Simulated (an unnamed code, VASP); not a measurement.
**GaP in VASP and in the unnamed code**

```
Ga P
1.0
     1.82207    1.05197    6.83129
    -1.82207    1.05197    6.83129
     0.00000   -2.10394    6.83129
Ga P
2 2
Direct
  0.43598 0.43598 0.43598
  0.56402 0.56402 0.56402
  0.05804 0.05804 0.05804
  0.94196 0.94196 0.94196
```

Alike in both runs: task single point; functional LDA; k mesh 9 × 9 × 9; occupations gaussian, width 0.05 eV; no spin polarisation.

```csv
,VASP,unnamed code
version,VASP 6.6.1,unnamed code
potentials or method,"VASP PAW LDA potentials, release 64 (Ga_d, P)","scalar-relativistic, plane waves, PAW"
plane-wave cutoff (eV),520,420
valence electrons in the cell,36,36
```

```csv
,VASP,unnamed code,unnamed code less VASP
gap on the k mesh at the Fermi level (eV),none,none,-
pressure (GPa),1.2,1.1,-0.08
"traceless stress, the component that is largest in VASP (GPa)",-14.79,-14.73,+0.065
rms of the force components (eV/Å),0.463,0.454,-0.0097
```

The unnamed code warns that its potentials were made for another functional, while VASP's fit it. LDA's correlation is that of Perdew and Zunger in VASP and of Perdew and Wang (1992) in the unnamed code. Atom by atom the forces differ by 0.011 eV/Å (rms over components). A gap of «none» marks a metal or a gap that the smearing closes.

Time and hardware:

- unnamed code: 7.5 s of wall time on 1 thread of an Intel Xeon Platinum 8259CL (Skylake/Cascade Lake), started by `dft run input.yaml --threads 1 --pin off --max-ram 2048MiB --backend cpu --events-out ev --progress --plain --runs-dir out`.

Each time is that of a single run on a host shared with other jobs, which can slow it. A run may also have computed things that aren't shown. The unnamed code was a development build.
